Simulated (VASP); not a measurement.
# C30O (a cell with a defect) in VASP: settings compared

C30O (a cell with a defect) is run at these levels: PBE, r2SCAN; tasks: single point.

Everything below comes from runs of VASP 6.6.1. Logs are shortened: lines on timing, memory, paths and dates and some standing lists are left out, and cuts for length are marked.

## 1. The cell of the first run

The cell holds a defect, 31 atoms: a = 6.186 Å, b = 6.186 Å, c = 6.186 Å, α = 109.47°, β = 109.47°, γ = 109.47°.

## 2. Single point, PBE, collinear spin

Contents of INCAR:

```
SYSTEM = C30O
PREC = Accurate
ENCUT = 520
EDIFF = 1E-6
ISMEAR = -1
SIGMA = 0.01
LREAL = Auto
LASPH = .TRUE.
NELM = 200
ALGO = Normal
ISIF = 2
LWAVE = .FALSE.
LCHARG = .FALSE.
ISPIN = 2
MAGMOM = -0.01 -0.01 0 0 0 0 0 0 0 0 0 0 -0.01 0 0 0.01 0.03 0.28 0.03 0.04 0.28 0.28 0.04 0.04 0.03 0.04 0.01 0.01 0.04 0.04 0.04
LORBIT = 11
NUPDOWN = 2.0
GGA = PE
NBANDS = 88
GGA_COMPAT = .FALSE.
```

Contents of KPOINTS:

```
regular mesh
0
G
  1 1 1
  0 0 0
```

Contents of POSCAR:

```
C30O
1.0
   -3.5716218665      3.5716218665      3.5716218665
    3.5716218665     -3.5716218665      3.5716218665
    3.5716218665      3.5716218665     -3.5716218665
C O
30 1
Direct
    0.0016221139      0.0010602643      0.0009739584
    0.0016167710      0.2529000911      0.7491219386
   -0.0001475285      0.5006978639      0.4947799071
   -0.0001587634      0.7467169394      0.2487552551
    0.2505432484      0.0012936921      0.7493602447
    0.2494108115      0.2511228698      0.4947852526
    0.2493996171      0.7467147292     -0.0008120906
    0.5044480773      0.0118315247      0.5038149271
    0.4954428545      0.2511188626      0.2487604448
    0.4954302769      0.5006924516     -0.0008148696
    0.5044598203      0.7557517200      0.7599198026
    0.7499951376      0.0012832274      0.2498892687
    0.7498006481      0.2529052806      0.0009739968
    0.7499941587      0.5018177767      0.7493462591
    0.7606098562      0.7557288266      0.5037982224
    0.0022818238      0.0031305611      0.7511983642
   -0.0012903622      0.2500005965      0.4961090898
   -0.0184932403      0.4986941081      0.2467588766
   -0.0012932331      0.7480368187     -0.0019389672
    0.2500688798     -0.0024279332      0.4999865697
    0.2474003069      0.2327679179      0.2467432416
    0.2473922880      0.4986697123     -0.0191545922
    0.2500756502      0.7519210261      0.7456457145
    0.5006235852     -0.0024332965      0.2494220046
    0.4967711017      0.2500010390     -0.0019379256
    0.5006363298      0.5013635487      0.7456285037
    0.7518660528      0.0031423803      0.0016462896
    0.7518626017      0.2535803627      0.7512046623
    0.7462739597      0.5013656307      0.4999870837
    0.7462827989      0.7519161525      0.2494320454
    0.5212033051      0.7725571089      0.5206037645
```

Potentials or basis: VASP PAW PBE potentials, release 64 (C, O).

Run with:

```sh
> cat potpaw_PBE.64/C/POTCAR potpaw_PBE.64/O/POTCAR > POTCAR
> mpirun -np 1 vasp_gam > vasp.out
```

OUTCAR:

```text
SYSTEM = C30O
   PREC = Accurate
   ENCUT = 520
   EDIFF = 1E-6
   ISMEAR = -1
   LREAL = Auto
   LASPH = .TRUE.
   NELM = 200
   ISIF = 2
   ISPIN = 2
   LORBIT = 11
   NUPDOWN = 2.0
   GGA = PE

 ion  position               nearest neighbor table
   1  0.002  0.001  0.001-  21 1.49  27 1.55  16 1.55  19 1.55
   2  0.002  0.253  0.749-  22 1.49  28 1.55  16 1.55  17 1.55
   3  1.000  0.501  0.495-  18 1.50  17 1.55  23 1.55  29 1.58
   4  1.000  0.747  0.249-  18 1.50  19 1.55  20 1.55  30 1.58
   5  0.251  0.001  0.749-  25 1.53  20 1.53  23 1.53  16 1.54
   6  0.249  0.251  0.495-  21 1.50  26 1.55  17 1.55  20 1.58
[... 9 lines left out ...]
  16  0.002  0.003  0.751-  15 1.52   5 1.54   2 1.55   1 1.55
  17  0.999  0.250  0.496-  12 1.53   3 1.55   6 1.55   2 1.55
  18  0.982  0.499  0.247-  13 1.49   3 1.50   4 1.50
  19  0.999  0.748  0.998-  14 1.53   4 1.55   7 1.55   1 1.55
  20  0.250  0.998  0.500-   5 1.53   8 1.54   4 1.55   6 1.58
  21  0.247  0.233  0.247-   1 1.49   9 1.50   6 1.50
  22  0.247  0.499  0.981-   2 1.49  10 1.50   7 1.50
  23  0.250  0.752  0.746-   5 1.53  11 1.54   3 1.55   7 1.58
  24  0.501  0.998  0.249-  12 1.53   8 1.54   7 1.55   9 1.58
  25  0.497  0.250  0.998-   5 1.53  10 1.55   9 1.55  13 1.55
  26  0.501  0.501  0.746-  14 1.53  11 1.54   6 1.55  10 1.58
  27  0.752  0.003  0.002-  11 1.52  12 1.54   1 1.55  13 1.55
  28  0.752  0.254  0.751-   8 1.52  14 1.54   2 1.55  13 1.55
  29  0.746  0.501  0.500-  14 1.53  15 1.54   9 1.55   3 1.58
  30  0.746  0.752  0.249-  12 1.53  15 1.54  10 1.55   4 1.58
  31  0.521  0.773  0.521-   8 1.55  11 1.55  15 1.55

  LATTYP: Found a body centered cubic cell.
 ALAT       =     7.1432437330

  Lattice vectors:

 A1 = (  -3.5716218665,   3.5716218665,   3.5716218665)
 A2 = (   3.5716218665,  -3.5716218665,   3.5716218665)
 A3 = (   3.5716218665,   3.5716218665,  -3.5716218665)

Analysis of symmetry for initial positions (statically):
=====================================================================
 Subroutine PRICEL returns:
 Original cell was already a primitive cell.

 Routine SETGRP: Setting up the symmetry group for a
 body centered cubic supercell.

 Subroutine GETGRP returns: Found  1 space group operations
 (whereof  1 operations were pure point group operations)
 out of a pool of 48 trial point group operations.

The static configuration has the point symmetry C_1 .

Analysis of symmetry for dynamics (positions and initial velocities):
=====================================================================
 Subroutine PRICEL returns:
 Original cell was already a primitive cell.

 Routine SETGRP: Setting up the symmetry group for a
 body centered cubic supercell.

 Subroutine GETGRP returns: Found  1 space group operations
 (whereof  1 operations were pure point group operations)
 out of a pool of 48 trial point group operations.

The dynamic configuration has the point symmetry C_1 .

Analysis of structural, dynamic, and magnetic symmetry:
=====================================================================
 Subroutine PRICEL returns:
 Original cell was already a primitive cell.

 Routine SETGRP: Setting up the symmetry group for a
 body centered cubic supercell.

 Subroutine GETGRP returns: Found  1 space group operations
 (whereof  1 operations were pure point group operations)
 out of a pool of 48 trial point group operations.

The overall configuration has the point symmetry C_1 .

 Subroutine INISYM returns: Found  1 space group operations
 (whereof  1 operations are pure point group operations),
 and found     1 'primitive' translations

----------------------------------------------------------------------------------------

                                     Primitive cell

  volume of cell :     182.2453

  direct lattice vectors                    reciprocal lattice vectors
    -3.571621867  3.571621867  3.571621867     0.000000000  0.139992423  0.139992423
     3.571621867 -3.571621867  3.571621867     0.139992423  0.000000000  0.139992423
     3.571621867  3.571621867 -3.571621867     0.139992423  0.139992423  0.000000000

  length of vectors
     6.186230538  6.186230538  6.186230538     0.197979184  0.197979184  0.197979184

  position of ions in fractional coordinates (direct lattice)
     0.001622114  0.001060264  0.000973958
     0.001616771  0.252900091  0.749121939
     0.999852471  0.500697864  0.494779907
     0.999841237  0.746716939  0.248755255
     0.250543248  0.001293692  0.749360245
     0.249410811  0.251122870  0.494785253
[... 98 lines left out ...]
   PREC   = accura    normal or accurate (medium, high low for compatibility)
   ISTART =      0    job   : 0-new  1-cont  2-samecut
   ICHARG =      2    charge: 1-file 2-atom 10-const
   ISPIN  =      2    spin polarized calculation?
   LNONCOLLINEAR =      F non collinear calculations
   LSORBIT =      F    spin-orbit coupling
   LASPH  =      T    aspherical Exc in radial PAW
   ENCUT  =  520.0 eV  38.22 Ry    6.18 a.u.  11.50 11.50 11.50*2*pi/ulx,y,z
   NELM   =    200;   NELMIN=  2; NELMDL= -5     # of ELM steps
   EDIFF  = 0.1E-05   stopping-criterion for ELM
   LREAL  =      T    real-space projection
   EDIFFG = 0.1E-04   stopping-criterion for IOM
   NSW    =      0    number of steps for IOM
   IBRION =     -1    ionic relax: 0-MD 1-quasi-New 2-CG
   NFREE  =      0    steps in history (QN), initial steepest desc. (CG)
   ISIF   =      2    stress and relaxation
   ISYM   =      2    0-nonsym 1-usesym 2-fastsym
   POTIM  = 0.5000    time-step for ionic-motion
   TEBEG  =    0.0;   TEEND  =   0.0 temperature during run
   PSTRESS=    0.0 pullay stress
   NELECT =     126.0000    total number of electrons
   NUPDOWN=       2.0000    fix difference up-down
   EMIN   =  10.00;   EMAX   =-10.00  energy-range for DOS
   EFERMI =   0.00;   METHOD = LEGACY
   ISMEAR =    -1;   SIGMA  =   0.01  broadening in eV -4-tet -1-fermi 0-gaus
   EFERMI_NEDOS =   21; number of points for ismear=-14 and -15
   IALGO  =     38    algorithm
   IMIX   =      4    mixing-type and parameters
     AMIX     =   0.40;   BMIX     =  1.00
     AMIX_MAG =   1.60;   BMIX_MAG =  1.00
  volume/ion in A,a.u.               =       5.88        39.67
  Fermi-wavevector in a.u.,A,eV,Ry     =   1.447592  2.735552 28.511320  2.095523
  Thomas-Fermi vector in A             =   2.565529
   LORBIT       =     11    0 simple, 1 ext, 2 COOP (PROOUT), +10 PAW based schemes
   GGA     = PE    functional components
   LHFCALC =     F    Hartree Fock is set to
   AEXX    =    0.0000 exact exchange contribution
   IVDW    =     0    specifies the selected vdW correction
   LEPSILON=     F    determine dielectric tensor
   LRPA    =     F    only Hartree local field effects (RPA)
 spin polarized calculation
  energy-cutoff  :      520.00
  volume of cell :      182.25
 maximum number of plane-waves:      2461
 NGX is ok and might be reduce to    48

 number of electron     126.0000002 magnetization       2.0000001

 Free energy of the ion-electron system (eV)
  ---------------------------------------------------
  ext. energy  EPLUGINS =         0.00000000
  ---------------------------------------------------
  free energy    TOTEN  =      -267.46131874 eV

  energy without entropy =     -267.46131786  energy(sigma->0) =     -267.46131830

 E-fermi :   9.9608     XC(G=0): -13.0219

 val. band max:       11.1597279060   @ k =   0.0000   0.0000   0.0000
 cond. band min:      11.4200729791   @ k =   0.0000   0.0000   0.0000
 fundamental gap:      0.2603450731
 Fermi energy:        11.2933085070

 spin component 1

 k-point     1 :       0.0000    0.0000    0.0000
  band No.  band energies     occupation
      1     -14.6590      1.00000
      2     -11.5504      1.00000
      3      -8.4286      1.00000
      4      -8.4283      1.00000
      5      -8.0718      1.00000
      6      -8.0716      1.00000
[... 67 lines left out ...]
     74      15.8874      0.00000
     75      16.0611      0.00000
 Fermi energy:         9.9608036665

 spin component 2

 k-point     1 :       0.0000    0.0000    0.0000
  band No.  band energies     occupation
      1     -14.6020      1.00000
      2     -11.4808      1.00000
      3      -8.3960      1.00000
      4      -8.3959      1.00000
      5      -8.0363      1.00000
      6      -8.0360      1.00000
[... 67 lines left out ...]
     74      15.9479      0.00000
     75      16.1522      0.00000
 [bands above 75 left out]

------------------------ aborting loop because EDIFF is reached ----------------------------------------

  FORCE on cell =-STRESS in cart. coord.  units (eV):
  Direction    XX          YY          ZZ          XY          YZ          ZX
  --------------------------------------------------------------------------------------
  -------------------------------------------------------------------------------------
  Total        6.1893069      6.1799581      6.1843840      2.4288066      2.4446806      2.4455395
  in kB       54.4121877     54.3299998     54.3689088     21.3524197     21.4919738     21.4995246
  external PRESSURE =      54.3703654 kB  Pullay stress =       0.0000000 kB

 VOLUME and BASIS-vectors are now :
 -----------------------------------------------------------------------------
  energy-cutoff  :      520.00
  volume of cell :      182.25
      direct lattice vectors                 reciprocal lattice vectors
    -3.571621867  3.571621867  3.571621867     0.000000000  0.139992423  0.139992423
     3.571621867 -3.571621867  3.571621867     0.139992423  0.000000000  0.139992423
     3.571621867  3.571621867 -3.571621867     0.139992423  0.139992423  0.000000000

 POSITION                                       TOTAL-FORCE (eV/Angst)
 -----------------------------------------------------------------------------------
      0.00147      0.00549      0.00610         0.181981      0.190804      0.184181
      3.57307      1.77809     -1.76654         0.185095      0.183308      0.195621
     -0.01562      3.54996      3.59223        -0.175616      0.175044      0.232024
     -0.01560      1.79252      5.34959        -0.178518      0.237430      0.171421
      1.78621      3.56666     -1.77697         0.065002      0.017366      0.014524
      1.77330      1.76107      0.02053         0.173087     -0.173524      0.233302
[... 23 lines left out ...]
      0.91100      0.87076      4.46012         0.038927     -0.007153     -0.223792
      2.75714      0.96166      2.76142        -0.065538     -0.062304     -0.069337
 -----------------------------------------------------------------------------------
    total drift:                                0.018006     -0.040290      0.036415

  FREE ENERGIE OF THE ION-ELECTRON SYSTEM (eV)
  ---------------------------------------------------
  free  energy   TOTEN  =      -267.4613187373 eV

  energy  without entropy=     -267.4613178611  energy(sigma->0) =     -267.46131830

 total charge

# of ion       s       p       d       tot
------------------------------------------
    1        0.820   1.764   0.000   2.585
    2        0.820   1.764   0.000   2.585
    3        0.821   1.743   0.000   2.564
    4        0.821   1.743   0.000   2.564
    5        0.830   1.767   0.000   2.596
    6        0.821   1.743   0.000   2.564
[... 23 lines left out ...]
   30        0.821   1.750   0.000   2.572
   31        1.544   3.528   0.000   5.071
--------------------------------------------------
tot         26.276  55.844   0.000  82.119

 magnetization (x)

# of ion       s       p       d       tot
------------------------------------------
    1       -0.002  -0.012   0.000  -0.015
    2       -0.002  -0.012   0.000  -0.015
    3       -0.002  -0.007   0.000  -0.009
    4       -0.002  -0.007   0.000  -0.009
    5       -0.001   0.002   0.000   0.001
    6       -0.002  -0.007   0.000  -0.009
[... 23 lines left out ...]
   30        0.005   0.038   0.000   0.043
   31        0.001   0.039   0.000   0.040
--------------------------------------------------
tot          0.128   1.196   0.000   1.325
```

It used 110 s of CPU time on 1 thread of Intel(R) Xeon(R) Processor (Emerald Rapids), on a shared host.

What came out:

```yaml
Free_energy: -267.4613 eV
Pressure: 5.4 GPa
Largest_force: 0.343 eV/Å
Net_moment: 2.00 μB per cell
Site_moments: C -0.01, +0.00, -0.00, +0.01, +0.03, +0.33, +0.04 (each value once); O +0.04 μB
Valence_electrons_inside_the_program's_atomic_spheres: C 2.58, 2.56, 2.60, 2.48, 2.59, 2.57 (each value once); O 5.07
```

Forces in eV/Å, atoms in the order of the input:
```
C    0.182  0.191  0.184
C    0.185  0.183  0.196
C   -0.176  0.175  0.232
C   -0.179  0.237  0.171
C    0.065  0.017  0.015
C    0.173 -0.174  0.233
C    0.170  0.234 -0.178
C    0.035 -0.162  0.035
C    0.231 -0.175  0.173
C    0.231  0.175 -0.175
C    0.037  0.036 -0.169
C    0.017  0.013  0.069
C    0.198  0.180  0.189
C    0.018  0.067  0.016
C   -0.166  0.036  0.033
C    0.246 -0.028 -0.024
C   -0.152 -0.152  0.011
C   -0.005 -0.243 -0.240
C   -0.146  0.010 -0.147
C   -0.218  0.035 -0.009
C   -0.236  0.005 -0.236
C   -0.234 -0.243  0.002
C   -0.223 -0.007  0.036
C   -0.016  0.039 -0.220
C    0.012 -0.154 -0.152
C   -0.017 -0.219  0.037
C   -0.024 -0.029  0.246
C   -0.022  0.245 -0.027
C    0.039 -0.225 -0.009
C    0.039 -0.007 -0.224
O   -0.066 -0.062 -0.069
```

Caveat: the k points lie up to 1.24 Å⁻¹ apart, too coarse for converged energies, forces and pressures; the total moment is fixed, so each spin has its own Fermi level and the state may be an excited one.

## 3. Single point, r2SCAN

Contents of POSCAR:

```
C30O
1.0
   -3.5716218665      3.5716218665      3.5716218665
    3.5716218665     -3.5716218665      3.5716218665
    3.5716218665      3.5716218665     -3.5716218665
C O
30 1
Direct
    0.0001847789      0.0004129653      0.0000695295
    0.0001918805      0.2496118725      0.7508557770
    0.0033059388      0.4994391955      0.4976668323
    0.0033009991      0.7472008569      0.2499061813
    0.2511655510      0.0005674665      0.7510288057
    0.2500332916      0.2527282994      0.4976635941
    0.2500125616      0.7471974353      0.0031638984
    0.5060963737      0.0100813961      0.5059872509
    0.4977783019      0.2527320735      0.2499068867
    0.4977777067      0.4994397749      0.0031876468
    0.5061302365      0.7555600643      0.7605750670
    0.7511388874      0.0005703128      0.2510466318
    0.7509606432      0.2495990036      0.0000678556
    0.7511311686      0.5005865874      0.7510207275
    0.7607185122      0.7555448980      0.5060084500
    0.0029247810      0.0016162547      0.7520677920
   -0.0000467391      0.2493676828      0.4969496632
   -0.0252651036      0.4951326990      0.2456087167
   -0.0000386879      0.7464912517     -0.0001466901
    0.2511630794     -0.0046498230      0.5007053123
    0.2457276150      0.2241202102      0.2456103305
    0.2457273793      0.4951397133     -0.0253731046
    0.2511785235      0.7502428876      0.7458366458
    0.5008017110     -0.0046612355      0.2510394089
    0.4970685039      0.2493747443     -0.0001573733
    0.5008144788      0.5005938511      0.7458127681
    0.7521805678      0.0016059832      0.0028026099
    0.7521711418      0.2523382641      0.7520619341
    0.7459372608      0.5005898982      0.5007000636
    0.7459430019      0.7502401023      0.2510540106
    0.5224683533      0.7719379292      0.5223689968
```

Contents of INCAR.step1:

```
SYSTEM = C30O
PREC = Accurate ; ENCUT = 580
ISMEAR = -1 ; SIGMA = 0.01
LREAL = Auto ; LASPH = .TRUE.
NELM = 120 ; NBANDS = 84
NELECT = 124.0 ; GGA = PE
ALGO = Normal ; EDIFF = 1E-5
LWAVE = .TRUE. ; LCHARG = .FALSE.
GGA_COMPAT = .FALSE.
```

Contents of INCAR.step2:

```
SYSTEM = C30O
PREC = Accurate ; ENCUT = 580
EDIFF = 1E-6 ; ISMEAR = -1
SIGMA = 0.01 ; LREAL = Auto
LASPH = .TRUE. ; NELM = 120
ALGO = Normal ; ISIF = 2
LWAVE = .FALSE. ; LCHARG = .FALSE.
METAGGA = R2SCAN ; LMIXTAU = .TRUE.
NBANDS = 84 ; NELECT = 124.0
ISTART = 1 ; GGA_COMPAT = .FALSE.
```

Contents of KPOINTS:

```
Automatic mesh
0
Gamma
  1 1 1
  0.25 0.25 0.25
```

Potentials or basis: VASP PAW PBE potentials, release 64 (C, O).

Run with:

```sh
> cat potpaw_PBE.64/C/POTCAR potpaw_PBE.64/O/POTCAR > POTCAR
> cp INCAR.step1 INCAR
> mpirun -np 1 vasp_std > vasp.out
> cp INCAR.step2 INCAR
> mpirun -np 1 vasp_std > vasp.out
```

It used 200 s of CPU time on 1 thread of Intel(R) Xeon(R) Processor (Emerald Rapids) (shared host).

The run converged. Its results:

```
Free energy   : -314.3300 eV
Largest force : 0.153 eV/Å
```

Forces in eV/Å, atoms in the order of the input:
```
C   -0.007  0.033 -0.007
C   -0.004 -0.005  0.027
C   -0.017 -0.004  0.015
C   -0.018  0.015 -0.005
C   -0.003 -0.002 -0.004
C   -0.004 -0.018  0.011
C   -0.003  0.017 -0.020
C    0.030 -0.083  0.031
C    0.013 -0.016 -0.006
C    0.015 -0.004 -0.016
C    0.027  0.026 -0.089
C   -0.005 -0.002 -0.005
C    0.029 -0.004 -0.002
C   -0.004  0.000 -0.003
C   -0.083  0.023  0.027
C    0.009 -0.025 -0.027
C   -0.010 -0.011 -0.009
C   -0.039  0.024  0.029
C   -0.013 -0.015 -0.010
C   -0.004  0.021 -0.012
C    0.028 -0.043  0.028
C    0.028  0.023 -0.040
C   -0.004 -0.017  0.021
C   -0.012  0.022 -0.001
C   -0.010 -0.012 -0.011
C   -0.013 -0.002  0.022
C   -0.025 -0.026  0.010
C   -0.025  0.009 -0.024
C    0.022 -0.003 -0.014
C    0.021 -0.015 -0.003
O    0.083  0.094  0.086
```

Levels at points of the mesh, in eV from the Fermi level:
| k point | band 59 | band 60 | band 61 | band 62 | band 63 | band 64 | band 65 | band 66 |
| --- | --- | --- | --- | --- | --- | --- | --- | --- |
| (0.25, 0.25, 0.25) | -1.54 | -1.54 | -1.27 | -0.29 | 2.07 | 2.07 | 3.83 | 6.17 |

Caveat: the k points lie up to 1.24 Å⁻¹ apart, too coarse for converged energies, forces and pressures; the cell carries a net charge on a neutralising background, which shifts energy and pressure; the cell is charged against a uniform background, so pressure and absolute levels hang on convention; the PAW data sets were made with another functional, which shifts forces and pressure a little.
